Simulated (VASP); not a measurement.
# Ga2SnSe4: single point with PBE

Ga2SnSe4:

```
CELL_PARAMETERS angstrom
6.91079 0.00000 0.00000
0.00000 6.91079 0.00000
0.00000 0.00000 3.87737
ATOMIC_POSITIONS crystal
Ga 0.00000 0.50000 0.50000
Ga 0.50000 0.00000 0.50000
Sn 0.00000 0.00000 0.00000
Se 0.26462 0.26462 0.00000
Se 0.73538 0.26462 0.00000
Se 0.73538 0.73538 0.00000
Se 0.26462 0.73538 0.00000
```

The cell was built from a structure type or drawn by symmetry, and may not be a known phase.

| Item | Value |
| --- | --- |
| Program | VASP 6.6.1 |
| Task | single point |
| Functional | PBE |
| Potentials or basis | VASP PAW PBE potentials, release 64 (Ga_d, Sn_d, Se) |
| Cutoff | 500 eV |
| k mesh | 2 × 2 × 3 |
| Occupations | gaussian, width 0.15 eV |
| Spin | no spin polarisation |

```
Pressure               : 0.3 GPa
Largest force          : 0.042 eV/Å
Band gap on the k mesh : zero (bands 32 and 33 overlap by 0.58 eV)
```

Forces on the atoms (eV/Å):
```
Ga   0.000  0.000  0.000
Ga   0.000  0.000  0.000
Sn   0.000  0.000  0.000
Se   0.030  0.030  0.000
Se  -0.030  0.030  0.000
Se  -0.030 -0.030  0.000
Se   0.030 -0.030  0.000
```

Stress tensor (GPa, compression positive):
```
0.39 0.00 0.00
0.00 0.39 0.00
0.00 0.00 0.14
```

Levels at points of the mesh, in eV from the Fermi level:
| k point | band 29 | band 30 | band 31 | band 32 | band 33 | band 34 | band 35 | band 36 |
| --- | --- | --- | --- | --- | --- | --- | --- | --- |
| (0.00, 0.00, 0.00) | -0.65 | -0.57 | -0.03 | 0.07 | 0.38 | 0.69 | 2.45 | 2.45 |
| (0.50, 0.00, 0.00) | -0.97 | -0.61 | -0.42 | -0.30 | -0.30 | 0.89 | 3.38 | 3.40 |
| (0.50, 0.50, 0.00) | -0.99 | -0.99 | -0.83 | 0.28 | 0.28 | 1.76 | 2.42 | 2.85 |

Run time: 3.1 min on 1 thread of Intel Xeon 8259CL (shared host), peak memory 0.27 GiB.

Caveat: the k points lie up to 0.54 Å⁻¹ apart, too coarse for converged energies and pressures of a metal; spin-orbit coupling is left out, which moves the levels of the heavy elements.
